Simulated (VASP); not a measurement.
A run of VASP 6.6.1 is set up as follows.

Contents of INCAR:

```
SYSTEM = Sr2CdAu2
  ALGO = Normal
  EDIFF = 1E-6
  ENCUT = 400
  GGA = PE
  GGA_COMPAT = .FALSE.
  ISIF = 2
  ISMEAR = -1
  LASPH = .TRUE.
  LCHARG = .FALSE.
  LREAL = .FALSE.
  LWAVE = .FALSE.
  NBANDS = 35
  NELM = 120
  PREC = Accurate
  SIGMA = 0.05
```

KPOINTS

```
k-points
0
G
  3 4 3
  0 0 0
```

POSCAR

```
Sr2CdAu2
1.0
   -2.3285820000      3.0310480000      4.6919920000
    4.6571630000      0.0000000000      0.0000000000
    2.3285820000      3.0310480000     -4.6919920000
Au Cd Sr
2 1 2
Direct
    0.7294191721      0.4990926334      0.7305817913
    0.2737218594      0.5020093934      0.2699072749
   -0.0051631745      0.0018602432     -0.0028112950
    0.7021267895      0.1995417112      0.3061393283
    0.2993762981      0.7942493699      0.6992716943
```

Potentials or basis: VASP PAW PBE potentials, release 64 (Au, Cd, Sr_sv).

The run is started by

```bash
$ cat potpaw_PBE.64/Au/POTCAR potpaw_PBE.64/Cd/POTCAR potpaw_PBE.64/Sr_sv/POTCAR > POTCAR
$ mpirun -np 1 vasp_std > vasp.out
```

(1) What does it give for the pressure?

(2) What does it give for the largest force?

(3) What does it give for the band gap on the k mesh?

## Answers

(1) 3.5 GPa.

(2) 0.229 eV/Å.

(3) zero (bands 27 and 28 overlap by 1.08 eV).

Caveat: the k points lie up to 0.41 Å⁻¹ apart, too coarse for converged energies and pressures of a metal; spin-orbit coupling is left out, which moves the levels of the heavy elements.

Time and hardware: the PBE single point behind this (5 atoms in its input) needed 64 s (wall time) on one MPI rank of Intel Xeon 8481C. The host was shared with other jobs.
